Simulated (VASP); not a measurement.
# FeNi3 (I4/mmm) in VASP: notebook

FeNi3 is run at these levels: PBEsol; tasks: single point.

Program: VASP 6.6.1. These are calculated values, not measurements. Logs are shortened: lines on timing, memory, paths and dates and some standing lists are left out, and cuts for length are marked.

## (1) The cell of the first run

It takes space group I4/mmm (No. 139, tetragonal). The conventional cell has a = 3.281 Å, b = 3.281 Å, c = 6.572 Å, α = 90.00°, β = 90.00°, γ = 90.00°. Fe (site symmetry 4/mmm) has 12 Ni at 2.32 Å within 3.1 Å. Ni (site symmetry 4/mmm) has 4 Fe at 2.32 Å and 8 Ni at 2.32 Å within 3.1 Å. Ni (site symmetry -4m2) has 8 Ni at 2.32 Å and 4 Fe at 2.32 Å within 3.1 Å.

## (2) Single point, PBEsol

Contents of INCAR:

```
SYSTEM = FeNi3
PREC = Accurate ; ENCUT = 520
EDIFF = 1E-6 ; ISMEAR = 0
SIGMA = 0.1 ; LREAL = .FALSE.
LASPH = .TRUE. ; NELM = 100
ALGO = Fast ; ISIF = 2
LWAVE = .FALSE. ; LCHARG = .TRUE.
GGA = PS ; LELF = .TRUE.
LVHAR = .TRUE. ; NBANDS = 27
```

Contents of KPOINTS:

```
Automatic mesh
0
G
  16 16 16
  0 0 0
```

Contents of POSCAR:

```
FeNi3
1.0
   -1.6403179991      1.6403179991      3.2858661405
    1.6403179991     -1.6403179991      3.2858661405
    1.6403179991      1.6403179991     -3.2858661405
Fe Ni
1 3
Direct
    0.0000000000      0.0000000000      0.0000000000
    0.5000000000      0.5000000000      0.0000000000
    0.7500000000      0.2500000000      0.5000000000
    0.2500000000      0.7500000000      0.5000000000
```

Potentials or basis: VASP PAW PBE potentials, release 64 (Fe, Ni).

Run with:

```
$ cat potpaw_PBE.64/Fe/POTCAR potpaw_PBE.64/Ni/POTCAR > POTCAR
$ mpirun -np 1 vasp_std > vasp.out
```

OUTCAR:

```text
SYSTEM = FeNi3
   PREC = Accurate
   ENCUT = 520
   EDIFF = 1E-6
   ISMEAR = 0
   LREAL = .FALSE.
   LASPH = .TRUE.
   NELM = 100
   ISIF = 2
   GGA = PS

 ion  position               nearest neighbor table
   1  0.000  0.000  0.000-   2 2.32   2 2.32   2 2.32   2 2.32   4 2.32   3 2.32   4 2.32   4 2.32
                             3 2.32   3 2.32   4 2.32   3 2.32
   2  0.500  0.500  0.000-   1 2.32   1 2.32   1 2.32   1 2.32   4 2.32   3 2.32   4 2.32   3 2.32
                             4 2.32   4 2.32   3 2.32   3 2.32
   3  0.750  0.250  0.500-   4 2.32   4 2.32   4 2.32   4 2.32   2 2.32   1 2.32   2 2.32   1 2.32
                             2 2.32   2 2.32   1 2.32   1 2.32
   4  0.250  0.750  0.500-   3 2.32   3 2.32   3 2.32   3 2.32   2 2.32   1 2.32   2 2.32   2 2.32
                             1 2.32   1 2.32   2 2.32   1 2.32

  LATTYP: Found a body centered tetragonal cell.
 ALAT       =     3.2806359982
 C/A-ratio  =     2.0031884929

  Lattice vectors:

 A1 = (  -1.6403179991,   1.6403179991,   3.2858661405)
 A2 = (   1.6403179991,  -1.6403179991,   3.2858661405)
 A3 = (   1.6403179991,   1.6403179991,  -3.2858661405)

Analysis of symmetry for initial positions (statically):
=====================================================================
 Subroutine PRICEL returns:
 Original cell was already a primitive cell.

 Routine SETGRP: Setting up the symmetry group for a
 body centered tetragonal supercell.

 Subroutine GETGRP returns: Found 16 space group operations
 (whereof 16 operations were pure point group operations)
 out of a pool of 16 trial point group operations.

The static configuration has the point symmetry D_4h.

Analysis of symmetry for dynamics (positions and initial velocities):
=====================================================================
 Subroutine PRICEL returns:
 Original cell was already a primitive cell.

 Routine SETGRP: Setting up the symmetry group for a
 body centered tetragonal supercell.

 Subroutine GETGRP returns: Found 16 space group operations
 (whereof 16 operations were pure point group operations)
 out of a pool of 16 trial point group operations.

The dynamic configuration has the point symmetry D_4h.

 Subroutine INISYM returns: Found 16 space group operations
 (whereof 16 operations are pure point group operations),
 and found     1 'primitive' translations

----------------------------------------------------------------------------------------

                                     Primitive cell

  volume of cell :      35.3644

  direct lattice vectors                    reciprocal lattice vectors
    -1.640317999  1.640317999  3.285866141     0.000000000  0.304818944  0.152166880
     1.640317999 -1.640317999  3.285866141     0.304818944  0.000000000  0.152166880
     1.640317999  1.640317999 -3.285866141     0.304818944  0.304818944  0.000000000

  length of vectors
     4.022213640  4.022213640  4.022213640     0.340689518  0.340689518  0.431079084

  position of ions in fractional coordinates (direct lattice)
     0.000000000  0.000000000  0.000000000
     0.500000000  0.500000000  0.000000000
     0.750000000  0.250000000  0.500000000
     0.250000000  0.750000000  0.500000000

  ion indices of the primitive-cell ions
   primitive index   ion index
                 1           1
                 2           2
                 3           3
                 4           4

----------------------------------------------------------------------------------------

 KPOINTS: Automatic mesh

Automatic generation of k-mesh.
 Grid dimensions read from file:
 generate k-points for:   16   16   16

 Generating k-lattice:

  Cartesian coordinates                     Fractional coordinates (reciprocal lattice)
     0.000000000  0.019051184  0.009510430     0.062500000  0.000000000  0.000000000
     0.019051184  0.000000000  0.009510430     0.000000000  0.062500000  0.000000000
     0.019051184  0.019051184  0.000000000     0.000000000  0.000000000  0.062500000

  Length of vectors
     0.021293095  0.021293095  0.026942443

  Shift w.r.t. Gamma in fractional coordinates (k-lattice)
     0.000000000  0.000000000  0.000000000

 Subroutine IBZKPT returns following result:
 ===========================================

 Found    349 irreducible k-points:

 Following reciprocal coordinates:
            Coordinates               Weight
  0.000000  0.000000  0.000000      1.000000
  0.062500  0.000000 -0.000000      8.000000
  0.125000  0.000000 -0.000000      8.000000
  0.187500  0.000000 -0.000000      8.000000
  0.250000  0.000000 -0.000000      8.000000
  0.312500  0.000000 -0.000000      8.000000
[... 16 lines left out ...]
 -0.125000  0.062500  0.000000     16.000000
 -0.062500  0.062500  0.000000      4.000000
 [... further k-points ...]
   k-points           NKPTS =    349   k-points in BZ     NKDIM =    349   number of bands    NBANDS=     27
   number of dos      NEDOS =    301   number of ions     NIONS =      4
   total plane-waves  NPLWV =  27000
   dimension x,y,z NGX =    30 NGY =   30 NGZ =   30
   dimension x,y,z NGXF=    60 NGYF=   60 NGZF=   60
   ions per type =               1   3
   NGX,Y,Z   is equivalent  to a cutoff of  12.40, 12.40, 12.40 a.u.
   NGXF,Y,Z  is equivalent  to a cutoff of  24.80, 24.80, 24.80 a.u.
 SYSTEM =  FeNi3
   PREC   = accura    normal or accurate (medium, high low for compatibility)
   ISTART =      0    job   : 0-new  1-cont  2-samecut
   ICHARG =      2    charge: 1-file 2-atom 10-const
   ISPIN  =      1    spin polarized calculation?
   LNONCOLLINEAR =      F non collinear calculations
   LSORBIT =      F    spin-orbit coupling
   LASPH  =      T    aspherical Exc in radial PAW
   ENCUT  =  520.0 eV  38.22 Ry    6.18 a.u.   7.48  7.48  7.48*2*pi/ulx,y,z
   NELM   =    100;   NELMIN=  2; NELMDL= -5     # of ELM steps
   EDIFF  = 0.1E-05   stopping-criterion for ELM
   LREAL  =      F    real-space projection
   EDIFFG = 0.1E-04   stopping-criterion for IOM
   NSW    =      0    number of steps for IOM
   IBRION =     -1    ionic relax: 0-MD 1-quasi-New 2-CG
   NFREE  =      0    steps in history (QN), initial steepest desc. (CG)
   ISIF   =      2    stress and relaxation
   ISYM   =      2    0-nonsym 1-usesym 2-fastsym
   POTIM  = 0.5000    time-step for ionic-motion
   TEBEG  =    0.0;   TEEND  =   0.0 temperature during run
   PSTRESS=    0.0 pullay stress
   NELECT =      38.0000    total number of electrons
   NUPDOWN=      -1.0000    fix difference up-down
   EMIN   =  10.00;   EMAX   =-10.00  energy-range for DOS
   EFERMI =   0.00;   METHOD = LEGACY
   ISMEAR =     0;   SIGMA  =   0.10  broadening in eV -4-tet -1-fermi 0-gaus
   EFERMI_NEDOS =   21; number of points for ismear=-14 and -15
   IALGO  =     68    algorithm
   IMIX   =      4    mixing-type and parameters
     AMIX     =   0.40;   BMIX     =  1.00
     AMIX_MAG =   1.60;   BMIX_MAG =  1.00
  volume/ion in A,a.u.               =       8.84        59.66
  Fermi-wavevector in a.u.,A,eV,Ry     =   1.676798  3.168688 38.254835  2.811651
  Thomas-Fermi vector in A             =   2.761177
   LORBIT       =      0    0 simple, 1 ext, 2 COOP (PROOUT), +10 PAW based schemes
   GGA     = PS    functional components
   LHFCALC =     F    Hartree Fock is set to
   AEXX    =    0.0000 exact exchange contribution
   IVDW    =     0    specifies the selected vdW correction
   LEPSILON=     F    determine dielectric tensor
   LRPA    =     F    only Hartree local field effects (RPA)
 non-spin polarized calculation
 RMM-DIIS sequential band-by-band and
 Gauss-broadening in eV      SIGMA  =   0.10
  energy-cutoff  :      520.00
  volume of cell :       35.36
 maximum number of plane-waves:       973
 NGX is ok and might be reduce to    30

 number of electron      37.9999999 magnetization

 Free energy of the ion-electron system (eV)
  ---------------------------------------------------
  ext. energy  EPLUGINS =         0.00000000
  ---------------------------------------------------
  free energy    TOTEN  =       -26.13626511 eV

  energy without entropy =      -26.10048874  energy(sigma->0) =      -26.11837693

 E-fermi :  11.5295     XC(G=0): -14.7427

 val. band max:       11.5292942725   @ k =   0.5000   0.4375  -0.0000
 cond. band min:      11.5300909785   @ k =   0.5000   0.3125   0.0625
 fundamental gap:      0.0007967060
 Fermi energy:        11.5295465543

 k-point     1 :       0.0000    0.0000    0.0000
  band No.  band energies     occupation
      1       1.0487      2.00000
      2       5.4611      2.00000
      3       6.2497      2.00000
      4       6.6405      2.00000
      5       6.7169      2.00000
      6       7.7642      2.00000
[... 19 lines left out ...]
     26      21.0191      0.00000
     27      23.2492      0.00000

 k-point     2 :       0.0625    0.0000   -0.0000
  band No.  band energies     occupation
      1       1.1245      2.00000
      2       5.5008      2.00000
      3       6.2808      2.00000
      4       6.6561      2.00000
      5       6.7327      2.00000
      6       7.6267      2.00000
[... 19 lines left out ...]
     26      21.6118      0.00000
     27      23.3964      0.00000

 k-point     3 :       0.1250    0.0000   -0.0000
  band No.  band energies     occupation
      1       1.3498      2.00000
      2       5.6175      2.00000
      3       6.3733      2.00000
      4       6.6969      2.00000
      5       6.7747      2.00000
      6       7.4214      2.00000
[... 594 lines left out ...]
      1       1.3648      2.00000
      2       5.6420      2.00000
      3       6.3813      2.00000
      4       6.7733      2.00000
      5       6.8631      2.00000
      6       7.5216      2.00000
[... 19 lines left out ...]
     26      21.3059      0.00000
     27      23.3977      0.00000

 k-point    24 :      -0.0625    0.0625    0.0000
  band No.  band energies     occupation
      1       1.1699      2.00000
      2       5.5334      2.00000
      3       6.3005      2.00000
      4       6.7010      2.00000
      5       6.7844      2.00000
      6       7.6775      2.00000
[... 19 lines left out ...]
     26      20.8334      0.00000
     27      23.3056      0.00000

 [... further k-points ...]

------------------------ aborting loop because EDIFF is reached ----------------------------------------

  FORCE on cell =-STRESS in cart. coord.  units (eV):
  Direction    XX          YY          ZZ          XY          YZ          ZX
  --------------------------------------------------------------------------------------
  -------------------------------------------------------------------------------------
  Total       11.2365135     11.2365135     11.1629794      0.0000000     -0.0000000      0.0000000
  in kB      509.0684727    509.0684727    505.7370201      0.0000000     -0.0000000      0.0000000
  external PRESSURE =     507.9579885 kB  Pullay stress =       0.0000000 kB

 VOLUME and BASIS-vectors are now :
 -----------------------------------------------------------------------------
  energy-cutoff  :      520.00
  volume of cell :       35.36
      direct lattice vectors                 reciprocal lattice vectors
    -1.640317999  1.640317999  3.285866141     0.000000000  0.304818944  0.152166880
     1.640317999 -1.640317999  3.285866141     0.304818944  0.000000000  0.152166880
     1.640317999  1.640317999 -3.285866141     0.304818944  0.304818944  0.000000000

 POSITION                                       TOTAL-FORCE (eV/Angst)
 -----------------------------------------------------------------------------------
      0.00000      0.00000      0.00000         0.000000      0.000000     -0.000000
      0.00000      0.00000      3.28587         0.000000      0.000000     -0.000000
      0.00000      1.64032      1.64293        -0.000000      0.000000     -0.000000
      1.64032      0.00000      1.64293        -0.000000     -0.000000      0.000000
 -----------------------------------------------------------------------------------
    total drift:                                0.000000     -0.000000      0.000000

  FREE ENERGIE OF THE ION-ELECTRON SYSTEM (eV)
  ---------------------------------------------------
  free  energy   TOTEN  =       -26.1362651111 eV

  energy  without entropy=      -26.1004887400  energy(sigma->0) =      -26.11837693
```

Wall time 4 min (1 thread of Intel Xeon 6975P-C (Granite Rapids), shared host); peak memory 0.41 GiB.

Results:

* Free energy: -26.1363 eV
* Pressure: 50.8 GPa
* Band gap on the k mesh: zero (bands 19 and 20 overlap by 0.89 eV)

Stress tensor (GPa, compression positive):
```
50.91  0.00  0.00
 0.00 50.91  0.00
 0.00  0.00 50.57
```

Levels at points of the mesh, in eV from the Fermi level:
| k point | band 15 | band 16 | band 17 | band 18 | band 19 | band 20 | band 21 | band 22 | band 23 | band 24 |
| --- | --- | --- | --- | --- | --- | --- | --- | --- | --- | --- |
| (0.00, 0.00, 0.00) | -1.11 | -0.52 | -0.05 | 0.19 | 0.38 | 0.38 | 0.86 | 2.71 | 9.42 | 9.42 |
| (0.50, 0.00, 0.00) | -1.48 | -1.32 | -1.00 | -0.60 | -0.58 | -0.12 | 0.16 | 0.64 | 5.06 | 5.55 |
| (0.50, 0.50, 0.00) | -1.45 | -0.83 | -0.69 | -0.50 | -0.05 | 0.15 | 0.22 | 0.37 | 1.66 | 2.51 |
| (0.50, 0.50, 0.50) | -0.85 | -0.50 | -0.05 | 0.22 | 0.38 | 0.47 | 0.47 | 0.84 | 2.76 | 2.76 |

Caveat: the cell stands under pressure; the PAW data sets were made with another functional, which shifts forces and pressure a little; the run has no spin polarisation. Spin polarisation is off, so any magnetic state and its effect on volume and gap are missing.

## (3) Single point, PBEsol

This run uses another cell than the first one, of 9.50 Å³/atom.

Contents of INCAR:

```
  ALGO = Fast
  EDIFF = 1E-6
  ENCUT = 520
  GGA = PS
  ISIF = 2
  ISMEAR = 0
  LASPH = True
  LCHARG = False
  LREAL = False
  LWAVE = False
  NBANDS = 27
  NELM = 100
  PREC = Accurate
  SIGMA = 0.1
```

Contents of KPOINTS:

```
k-points
0
Gamma
  16 16 16
```

Contents of POSCAR:

```
FeNi3
1.0
   -1.6803414421      1.6803414421      3.3660406411
    1.6803414421     -1.6803414421      3.3660406411
    1.6803414421      1.6803414421     -3.3660406411
Fe Ni
1 3
Direct
    0.0000000000      0.0000000000      0.0000000000
    0.5000000000      0.5000000000      0.0000000000
    0.7500000000      0.2500000000      0.5000000000
    0.2500000000      0.7500000000      0.5000000000
```

Potentials or basis: VASP PAW PBE potentials, release 64 (Fe, Ni).

Run with:

```
$ cat potpaw_PBE.64/Fe/POTCAR potpaw_PBE.64/Ni/POTCAR > POTCAR
$ mpirun -np 1 vasp_std > vasp.out
```

Run time: 3.2 min. Hardware: 1 thread of Intel Xeon 6975P-C (Granite Rapids), shared host; peak memory 0.43 GiB.

Results (log left out):

```yaml
Free_energy: -26.7166 eV
Pressure: 21.4 GPa
Band_gap_on_the_k_mesh: zero (bands 19 and 20 overlap by 0.80 eV)
```

Stress tensor (GPa, compression positive):
```
21.50  0.00  0.00
 0.00 21.50  0.00
 0.00  0.00 21.25
```

Levels at points of the mesh, in eV from the Fermi level:
```tsv
k point	band 16	band 17	band 18	band 19	band 20	band 21	band 22	band 23
(0.00, 0.00, 0.00)	-0.46	-0.05	0.17	0.34	0.34	0.78	2.63	8.91
(0.50, 0.00, 0.00)	-1.18	-0.89	-0.53	-0.52	-0.12	0.14	0.57	4.71
(0.50, 0.50, 0.00)	-0.74	-0.54	-0.39	-0.05	0.13	0.20	0.33	1.50
(0.50, 0.50, 0.50)	-0.45	-0.06	0.20	0.34	0.42	0.42	0.76	2.67
```

Caveat: the cell stands under pressure; the PAW data sets were made with another functional, which shifts forces and pressure a little; the run has no spin polarisation. Spin polarisation is off, so any magnetic state and its effect on volume and gap are missing.

## (4) Single point, PBEsol

This run uses another cell than the first one, of 10.17 Å³/atom.

Contents of INCAR:

```
SYSTEM = FeNi3
PREC = Accurate
ENCUT = 520
EDIFF = 1E-6
ISMEAR = 0
SIGMA = 0.1
LREAL = .FALSE.
LASPH = .TRUE.
NELM = 80
ALGO = Fast
ISIF = 2
LWAVE = .FALSE.
LCHARG = .FALSE.
GGA = PS
NBANDS = 27
```

Contents of KPOINTS:

```
Automatic mesh
0
G
  16 16 16
  0 0 0
```

Contents of POSCAR:

```
FeNi3
1.0
   -1.7185440316      1.7185440316      3.4425676286
    1.7185440316     -1.7185440316      3.4425676286
    1.7185440316      1.7185440316     -3.4425676286
Fe Ni
1 3
Direct
    0.0000000000      0.0000000000      0.0000000000
    0.5000000000      0.5000000000      0.0000000000
    0.7500000000      0.2500000000      0.5000000000
    0.2500000000      0.7500000000      0.5000000000
```

Run with:

```
$ cat potpaw_PBE.64/Fe/POTCAR potpaw_PBE.64/Ni/POTCAR > POTCAR
$ mpirun -np 1 vasp_std > vasp.out
```

It took 3.4 min on 1 thread of Intel Xeon 6975P-C (Granite Rapids), shared host; peak memory 0.45 GiB.

Results (log left out):

* Free energy: -26.8876 eV
* Pressure: 0.8 GPa
* Band gap on the k mesh: zero (bands 19 and 20 overlap by 0.72 eV)

Stress tensor (GPa, compression positive):
```
0.83 0.00 0.00
0.00 0.83 0.00
0.00 0.00 0.66
```

Levels at points of the mesh, in eV from the Fermi level:
```tsv
k point	band 16	band 17	band 18	band 19	band 20	band 21	band 22	band 23
(0.00, 0.00, 0.00)	-0.41	-0.05	0.16	0.30	0.30	0.70	2.56	8.48
(0.50, 0.00, 0.00)	-1.07	-0.80	-0.48	-0.47	-0.11	0.13	0.52	4.42
(0.50, 0.50, 0.00)	-0.67	-0.41	-0.29	-0.05	0.12	0.18	0.30	1.37
(0.50, 0.50, 0.50)	-0.42	-0.06	0.18	0.31	0.37	0.37	0.68	2.61
```

Caveat: the PAW data sets were made with another functional, which shifts forces and pressure a little; the run has no spin polarisation. Spin polarisation is off, so any magnetic state and its effect on volume and gap are missing.

[end of part 1 of 2]
